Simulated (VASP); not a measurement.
Set up this calculation in VASP 6.6.1, as the native input.

```yaml
Task: single point
Functional: r2SCAN
Potentials_or_basis: VASP PAW PBE potentials, release 64 (B, N)
Cutoff: 660 eV
k_mesh: 10 × 10 × 4
Occupations: gaussian, width 0.01 eV
Spin: no spin polarisation
Dipole_correction: no
Further_INCAR_settings: ALGO = Normal; EDIFF = 1e-06; NBANDS = 16
```

BN:

```
B N
1.0
     2.45092    0.00000    0.00000
    -1.22546    2.12256    0.00000
     0.00000    0.00000    6.95458
B N
2 2
Direct
  0.33333 0.66667 0.25000
  0.66667 0.33333 0.75000
  0.33333 0.66667 0.75000
  0.66667 0.33333 0.25000
```

This cell differs from its parent crystal: in-plane strain -0.02.

The input as run:

POSCAR

```
BN
1.0
    2.4509213715      0.0000000000      0.0000000000
   -1.2254606857      2.1225601704      0.0000000000
    0.0000000000      0.0000000000      6.9545847954
B N
2 2
Direct
    0.3333333333      0.6666666667      0.2500000000
    0.6666666667      0.3333333333      0.7500000000
    0.3333333333      0.6666666667      0.7500000000
    0.6666666667      0.3333333333      0.2500000000
```

INCAR.step1

```
SYSTEM = BN
PREC = Accurate ; ENCUT = 660
ISMEAR = 0 ; SIGMA = 0.01
LREAL = .False. ; LASPH = .True.
NELM = 120 ; NBANDS = 16
GGA = PE ; ALGO = Normal
EDIFF = 1E-5 ; LWAVE = .True.
LCHARG = .False. ; GGA_COMPAT = .False.
```

INCAR.step2

```
SYSTEM = BN
PREC = Accurate ; ENCUT = 660
EDIFF = 1E-6 ; ISMEAR = 0
SIGMA = 0.01 ; LREAL = .False.
LASPH = .True. ; NELM = 120
ALGO = Normal ; ISIF = 2
LWAVE = .False. ; LCHARG = .False.
METAGGA = R2SCAN ; LMIXTAU = .True.
NBANDS = 16 ; ISTART = 1
GGA_COMPAT = .False.
```

KPOINTS

```
regular mesh
0
Gamma
  10 10 4
  0 0 0
```

Potentials or basis: VASP PAW PBE potentials, release 64 (B, N).

Command:

```sh
$ cat potpaw_PBE.64/B/POTCAR potpaw_PBE.64/N/POTCAR > POTCAR
$ cp INCAR.step1 INCAR
$ mpirun -np 1 vasp_std > vasp.out
$ cp INCAR.step2 INCAR
$ mpirun -np 1 vasp_std > vasp.out
```

It gave:

```yaml
Pressure: 16.0 GPa
Band_gap_on_the_k_mesh: 5.06 eV (least direct gap 5.61 eV)
```

Caveat: the cell differs from its parent crystal (in-plane strain -0.02); the stress differs along the axes, from -0 to 24 GPa; the PAW data sets were made with another functional, which shifts forces and pressure a little.

Wall time 110 s on 1 thread of Intel Xeon 8481C, on a shared host, peak memory 0.19 GiB.
